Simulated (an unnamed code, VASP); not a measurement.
**KAs2 in VASP and in the unnamed code**

```
K As
1.0
     3.84287    0.00000    0.00000
     0.00000    3.84287    0.00000
     0.00000    0.00000    5.70394
K As
1 2
Direct
  0.00000 0.00000 0.50000
  0.00000 0.50000 0.00000
  0.50000 0.00000 0.00000
```

Alike in both runs: functional PBE; k mesh 4 × 4 × 4; occupations gaussian, width 0.1 eV; no spin polarisation.

The unnamed code relaxed the structure, and its values are those at the end. VASP's run is a single point on that final structure, the one shown.

|  | VASP | unnamed code |
| --- | --- | --- |
| version | VASP 6.6.1 | unnamed code |
| potentials or method | VASP PAW PBE potentials, release 64 (K_sv, As) | scalar-relativistic, plane waves, PAW |
| plane-wave cutoff (eV) | 520 | 420 |
| valence electrons in the cell | 19 | 39 |

```tsv
	VASP	unnamed code	unnamed code less VASP
gap on the k mesh at the Fermi level (eV)	none	none	-
pressure (GPa)	0.0	0.0	-0.09
```

A gap of «none» marks a metal or a gap that the smearing closes. With one functional, cell and mesh, what is left measures potentials, basis and numerics. VASP's potentials hold 19 valence electrons a cell and the unnamed code's 39, so a difference there can come from the potentials and not from the codes.

The k mesh is coarse, so the values compare programs but aren't converged.

Run times:

|  | VASP | unnamed code |
| --- | --- | --- |
| wall time | not given | 19 s |
| run on | 1 core | 1 thread |
| processor | Intel Xeon 6975P-C (Granite Rapids) | Arm Neoverse V2 |
| launch command | `mpirun -np 1 vasp_std > vasp.out` | `dft run input.yaml --threads 1 --pin off --max-ram 2048MiB --backend cpu --events-out ev --progress --plain --runs-dir out` |

Each time is that of a single run on a host shared with other jobs, which can slow it. The unnamed code's time covers its whole relaxation, of 10 steps. The unnamed code was a development build. These times show the scale of the cost.
